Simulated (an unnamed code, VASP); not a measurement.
## Sn3Se in VASP and in the unnamed code

```
Sn Se
1.0
     0.00000    3.72795    4.00755
     3.72795    0.00000    4.00755
     3.72795    3.72795    0.00000
Sn Se
3 1
Direct
  0.25000 0.25000 0.25000
  0.75000 0.75000 0.75000
  0.50000 0.50000 0.50000
  0.00000 0.00000 0.00000
```

Change from the starting cell: strain +0.0750 x Voigt [0, 0, 1, 0, 0, 0], atoms carried along.

Alike in both runs: task single point; functional PBE; k mesh 12 × 12 × 12; occupations gaussian, width 0.15 eV; no spin polarisation.

|  | VASP | unnamed code |
| --- | --- | --- |
| version | VASP 6.6.1 | unnamed code |
| potentials or method | VASP PAW PBE potentials, release 64 (Sn_d, Se) | scalar-relativistic, plane waves, PAW |
| plane-wave cutoff (eV) | 520 | 420 |
| valence electrons in the cell | 48 | 58 |

|  | VASP | unnamed code | unnamed code less VASP |
| --- | --- | --- | --- |
| gap on the k mesh at the Fermi level (eV) | none | none | - |
| pressure (GPa) | -2.9 | -2.9 | +0.04 |

A gap of «none» marks a metal or a gap that the smearing closes. VASP's potentials hold 48 valence electrons a cell and the unnamed code's 58, so a difference there can come from the potentials and not from the codes.

Run times:

|  | VASP | unnamed code |
| --- | --- | --- |
| wall time | not given | 38 s |
| run on | 1 core | 1 thread |
| processor | Intel Xeon 8259CL | Intel Xeon at 2.7 GHz |
| launch command | `mpirun -np 1 vasp_std > vasp.out` | `dft run input.yaml --threads 1 --pin off --max-ram 2560MiB --backend cpu --events-out ev --progress --plain --runs-dir out` |

Each time is that of a single run on a shared host, so it is rough. A time includes anything else that the run computed. The unnamed code was a development build. These times show the scale of the cost.
